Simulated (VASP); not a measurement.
# BAs in VASP: single point with LDA

Aim: the single point of BAs with LDA.

Everything below comes from runs of VASP 6.6.1. Logs are shortened: lines on timing, memory, paths and dates and some standing lists are left out, and cuts for length are marked.

**1. The cell of the first run**

The cell holds a slab with vacuum, 2 atoms: a = 3.404 Å, b = 3.404 Å, c = 21.640 Å, α = 90.00°, β = 90.00°, γ = 120.00°.

**2. Single point, LDA**

File INCAR:

```
SYSTEM = BAs
ALGO = Normal
DIPOL = 0.5 0.5 0.666
EDIFF = 1E-6
ENCUT = 420
GGA = CA
GGA_COMPAT = .False.
IDIPOL = 3
ISIF = 2
ISMEAR = 0
LASPH = .True.
LCHARG = .False.
LDIPOL = .True.
LREAL = .False.
LWAVE = .False.
NBANDS = 11
NELM = 120
NELMDL = -8
PREC = Accurate
SIGMA = 0.04
```

File KPOINTS:

```
k-points
0
Gamma
  12 12 1
  0 0 0
```

File POSCAR:

```
BAs
1.0
    3.4041833699      0.0000000000      0.0000000000
   -1.7020916849      2.9481092774      0.0000000000
    0.0000000000      0.0000000000     21.6400000000
B As
1 1
Direct
    0.3333333333      0.6666666667      0.6671402564
    0.0000000000      0.0000000000      0.6654262021
```

Potentials or basis: VASP PAW LDA potentials, release 64 (B, As).

Run with:

```console
> cat potpaw_LDA.64/B/POTCAR potpaw_LDA.64/As/POTCAR > POTCAR
> mpirun -np 1 vasp_std > vasp.out
```

OUTCAR:

```text
SYSTEM = BAs
   EDIFF = 1E-6
   ENCUT = 420
   GGA = CA
   ISIF = 2
   ISMEAR = 0
   LASPH = .True.
   LREAL = .False.
   NELM = 120
   NELMDL = -8
   PREC = Accurate

 ion  position               nearest neighbor table
   1  0.333  0.667  0.667-   2 1.97   2 1.97   2 1.97
   2  0.000  0.000  0.665-   1 1.97   1 1.97   1 1.97

  LATTYP: Found a hexagonal cell.
 ALAT       =     3.4041833699
 C/A-ratio  =     6.3568843533

  Lattice vectors:

 A1 = (   3.4041833699,   0.0000000000,   0.0000000000)
 A2 = (  -1.7020916849,   2.9481092774,   0.0000000000)
 A3 = (   0.0000000000,   0.0000000000,  21.6400000000)

Analysis of symmetry for initial positions (statically):
=====================================================================
 Subroutine PRICEL returns:
 Original cell was already a primitive cell.

 Routine SETGRP: Setting up the symmetry group for a
 hexagonal supercell.

 Subroutine GETGRP returns: Found  6 space group operations
 (whereof  6 operations were pure point group operations)
 out of a pool of 24 trial point group operations.

The static configuration has the point symmetry C_3v.

Analysis of symmetry for dynamics (positions and initial velocities):
=====================================================================
 Subroutine PRICEL returns:
 Original cell was already a primitive cell.

 Routine SETGRP: Setting up the symmetry group for a
 hexagonal supercell.

 Subroutine GETGRP returns: Found  6 space group operations
 (whereof  6 operations were pure point group operations)
 out of a pool of 24 trial point group operations.

The dynamic configuration has the point symmetry C_3v.

 Subroutine INISYM returns: Found  6 space group operations
 (whereof  6 operations are pure point group operations),
 and found     1 'primitive' translations

----------------------------------------------------------------------------------------

                                     Primitive cell

  volume of cell :     217.1770

  direct lattice vectors                    reciprocal lattice vectors
     3.404183370  0.000000000  0.000000000     0.293756209  0.169600226  0.000000000
    -1.702091685  2.948109277  0.000000000     0.000000000  0.339200452  0.000000000
     0.000000000  0.000000000 21.640000000     0.000000000  0.000000000  0.046210721

  length of vectors
     3.404183370  3.404183370 21.640000000     0.339200452  0.339200452  0.046210721

  position of ions in fractional coordinates (direct lattice)
     0.333333333  0.666666667  0.667140256
     0.000000000  0.000000000  0.665426202

  ion indices of the primitive-cell ions
   primitive index   ion index
                 1           1
                 2           2

----------------------------------------------------------------------------------------

 KPOINTS: k-points

Automatic generation of k-mesh.
 Grid dimensions read from file:
 generate k-points for:   12   12    1

 Generating k-lattice:

  Cartesian coordinates                     Fractional coordinates (reciprocal lattice)
     0.024479684  0.014133352  0.000000000     0.083333333  0.000000000  0.000000000
     0.000000000  0.028266704  0.000000000     0.000000000  0.083333333  0.000000000
     0.000000000  0.000000000  0.046210721     0.000000000  0.000000000  1.000000000

  Length of vectors
     0.028266704  0.028266704  0.046210721

  Shift w.r.t. Gamma in fractional coordinates (k-lattice)
     0.000000000  0.000000000  0.000000000

 Subroutine IBZKPT returns following result:
 ===========================================

 Found     19 irreducible k-points:

 Following reciprocal coordinates:
            Coordinates               Weight
  0.000000  0.000000  0.000000      1.000000
  0.083333 -0.000000  0.000000      6.000000
  0.166667 -0.000000  0.000000      6.000000
  0.250000 -0.000000  0.000000      6.000000
  0.333333  0.000000  0.000000      6.000000
  0.416667 -0.000000  0.000000      6.000000
[... 11 lines left out ...]
  0.333333  0.250000  0.000000     12.000000
  0.333333  0.333333  0.000000      2.000000
   k-points           NKPTS =     19   k-points in BZ     NKDIM =     19   number of bands    NBANDS=     11
   number of dos      NEDOS =    301   number of ions     NIONS =      2
   total plane-waves  NPLWV =  86400
   dimension x,y,z NGX =    24 NGY =   24 NGZ =  150
   dimension x,y,z NGXF=    48 NGYF=   48 NGZF=  300
   ions per type =               1   1
   NGX,Y,Z   is equivalent  to a cutoff of  11.72, 11.72, 11.52 a.u.
   NGXF,Y,Z  is equivalent  to a cutoff of  23.44, 23.44, 23.05 a.u.
 SYSTEM =  BAs
   PREC   = accura    normal or accurate (medium, high low for compatibility)
   ISTART =      0    job   : 0-new  1-cont  2-samecut
   ICHARG =      2    charge: 1-file 2-atom 10-const
   ISPIN  =      1    spin polarized calculation?
   LNONCOLLINEAR =      F non collinear calculations
   LSORBIT =      F    spin-orbit coupling
   LASPH  =      T    aspherical Exc in radial PAW
   ENCUT  =  420.0 eV  30.87 Ry    5.56 a.u.   5.69  5.69 36.16*2*pi/ulx,y,z
   NELM   =    120;   NELMIN=  2; NELMDL= -8     # of ELM steps
   EDIFF  = 0.1E-05   stopping-criterion for ELM
   LREAL  =      F    real-space projection
[... 7 lines left out ...]
   TEBEG  =    0.0;   TEEND  =   0.0 temperature during run
   PSTRESS=    0.0 pullay stress
   NELECT =       8.0000    total number of electrons
   NUPDOWN=      -1.0000    fix difference up-down
   EMIN   =  10.00;   EMAX   =-10.00  energy-range for DOS
   EFERMI =   0.00;   METHOD = LEGACY
   ISMEAR =     0;   SIGMA  =   0.04  broadening in eV -4-tet -1-fermi 0-gaus
   EFERMI_NEDOS =   21; number of points for ismear=-14 and -15
   IALGO  =     38    algorithm
   IMIX   =      4    mixing-type and parameters
     AMIX     =   0.40;   BMIX     =  1.00
     AMIX_MAG =   1.60;   BMIX_MAG =  1.00
  volume/ion in A,a.u.               =     108.59       732.79
  Fermi-wavevector in a.u.,A,eV,Ry     =   0.544712  1.029356  4.037000  0.296711
  Thomas-Fermi vector in A             =   1.573756
   LORBIT       =      0    0 simple, 1 ext, 2 COOP (PROOUT), +10 PAW based schemes
   GGA     = CA    functional components
   LHFCALC =     F    Hartree Fock is set to
   AEXX    =    0.0000 exact exchange contribution
   IVDW    =     0    specifies the selected vdW correction
   LEPSILON=     F    determine dielectric tensor
   LRPA    =     F    only Hartree local field effects (RPA)
 non-spin polarized calculation
 Gauss-broadening in eV      SIGMA  =   0.04
  energy-cutoff  :      420.00
  volume of cell :      217.18
 maximum number of plane-waves:      4270
 NGX is ok and might be reduce to    24
   NGX = 11   NGY = 11   NGZ = 73

 dipolmoment           0.000000      0.000000     -0.000001 electrons x Angstroem

 number of electron       7.9999998 magnetization

 dipolmoment           0.000000      0.000000      0.001605 electrons x Angstroem

 Free energy of the ion-electron system (eV)
  ---------------------------------------------------
  ext. energy  EPLUGINS =         0.00000000
  ---------------------------------------------------
  free energy    TOTEN  =       -11.86377528 eV

  energy without entropy =      -11.86377528  energy(sigma->0) =      -11.86377528

 E-fermi :  -3.5542     XC(G=0):  -2.0351

 val. band max:       -3.7944293978   @ k =   0.3333   0.3333   0.0000
 cond. band min:      -3.0423126683   @ k =   0.3333   0.3333   0.0000
 fundamental gap:      0.7521167295
 Fermi energy:        -3.5542064187

 k-point     1 :       0.0000    0.0000    0.0000
  band No.  band energies     occupation
      1     -17.4912      2.00000
      2      -7.6571      2.00000
      3      -5.3382      2.00000
      4      -5.3382      2.00000
      5      -0.2197      0.00000
      6      -0.0403      0.00000
      7       0.9239      0.00000
      8       0.9239      0.00000
      9       1.1282      0.00000
     10       1.4858      0.00000
     11       2.2579      0.00000

 k-point     2 :       0.0833   -0.0000    0.0000
  band No.  band energies     occupation
      1     -17.3973      2.00000
      2      -7.5498      2.00000
      3      -5.9634      2.00000
      4      -5.5438      2.00000
      5      -0.0498      0.00000
      6       0.0773      0.00000
      7       1.1670      0.00000
      8       1.2422      0.00000
      9       1.3352      0.00000
     10       1.6066      0.00000
     11       2.3638      0.00000

 k-point     3 :       0.1667   -0.0000    0.0000
  band No.  band energies     occupation
      1     -17.1193      2.00000
      2      -7.3189      2.00000
      3      -7.2303      2.00000
      4      -6.0208      2.00000
      5      -0.2710      0.00000
      6       0.4009      0.00000
      7       1.5583      0.00000
      8       1.9569      0.00000
      9       2.1574      0.00000
     10       2.3029      0.00000
     11       2.4227      0.00000

 k-point     4 :       0.2500   -0.0000    0.0000
  band No.  band energies     occupation
      1     -16.6709      2.00000
      2      -8.8335      2.00000
      3      -6.7117      2.00000
      4      -6.5459      2.00000
      5      -0.7074      0.00000
      6       0.7519      0.00000
      7       1.0338      0.00000
      8       2.2046      0.00000
      9       2.5631      0.00000
     10       3.3389      0.00000
     11       3.5421      0.00000
[... 169 lines left out ...]
 k-point    17 :       0.2500    0.2500    0.0000
  band No.  band energies     occupation
      1     -15.3049      2.00000
      2     -10.9832      2.00000
      3      -8.9248      2.00000
      4      -4.9960      2.00000
      5      -1.7646      0.00000
      6       1.7309      0.00000
      7       2.9269      0.00000
      8       3.1299      0.00000
      9       3.5066      0.00000
     10       4.6328      0.00000
     11       4.7235      0.00000

 k-point    18 :       0.3333    0.2500    0.0000
  band No.  band energies     occupation
      1     -14.8803      2.00000
      2     -11.4801      2.00000
      3      -9.3628      2.00000
      4      -4.2710      2.00000
      5      -2.5891      0.00000
      6       1.9777      0.00000
      7       2.7681      0.00000
      8       3.8723      0.00000
      9       4.6364      0.00000
     10       5.6684      0.00000
     11       5.9119      0.00000

 k-point    19 :       0.3333    0.3333    0.0000
  band No.  band energies     occupation
      1     -14.7131      2.00000
      2     -11.5228      2.00000
      3      -9.7288      2.00000
      4      -3.7944      2.00000
      5      -3.0423      0.00000
      6       2.4754      0.00000
      7       2.6525      0.00000
      8       4.4579      0.00000
      9       5.2088      0.00000
     10       5.6874      0.00000
     11       6.0232      0.00000

------------------------ aborting loop because EDIFF is reached ----------------------------------------

 vacuum level on the upper side and lower side of the slab       (xc-potential included)         0.001        -0.025

  FORCE on cell =-STRESS in cart. coord.  units (eV):
  Direction    XX          YY          ZZ          XY          YZ          ZX
  --------------------------------------------------------------------------------------
  -------------------------------------------------------------------------------------
  Total       -1.7493359     -1.7493359     -0.0083344     -0.0000000      0.0000000     -0.0000000
  in kB      -12.9053565    -12.9053565     -0.0614854     -0.0000000      0.0000000     -0.0000000
  external PRESSURE =      -8.6240662 kB  Pullay stress =       0.0000000 kB

 VOLUME and BASIS-vectors are now :
 -----------------------------------------------------------------------------
  energy-cutoff  :      420.00
  volume of cell :      217.18
      direct lattice vectors                 reciprocal lattice vectors
     3.404183370  0.000000000  0.000000000     0.293756209  0.169600226  0.000000000
    -1.702091685  2.948109277  0.000000000     0.000000000  0.339200452  0.000000000
     0.000000000  0.000000000 21.640000000     0.000000000  0.000000000  0.046210721

 POSITION                                       TOTAL-FORCE (eV/Angst)
 -----------------------------------------------------------------------------------
     -0.00000      1.96541     14.43692        -0.000000      0.000000     -0.066737
      0.00000      0.00000     14.39982         0.000000     -0.000000      0.066737
 -----------------------------------------------------------------------------------
    total drift:                               -0.000001      0.000000      0.000157

  FREE ENERGIE OF THE ION-ELECTRON SYSTEM (eV)
  ---------------------------------------------------
  free  energy   TOTEN  =       -11.8637752843 eV

  energy  without entropy=      -11.8637752843  energy(sigma->0) =      -11.86377528

 vacuum level on the upper side and lower side of the slab         1.336         1.315
```

Wall time 61 s (1 thread of Intel Xeon (Emerald Rapids), shared host); peak memory 0.22 GiB.

What came out:

| Property | Result |
| --- | --- |
| Free energy | -11.8638 eV |
| Largest force | 0.067 eV/Å |
| Band gap on the k mesh | 0.75 eV |

Forces on the atoms (eV/Å):
```
B    0.000  0.000 -0.067
As   0.000  0.000  0.067
```

Caveat: semilocal functionals underestimate gaps, and a narrow one can read as zero.
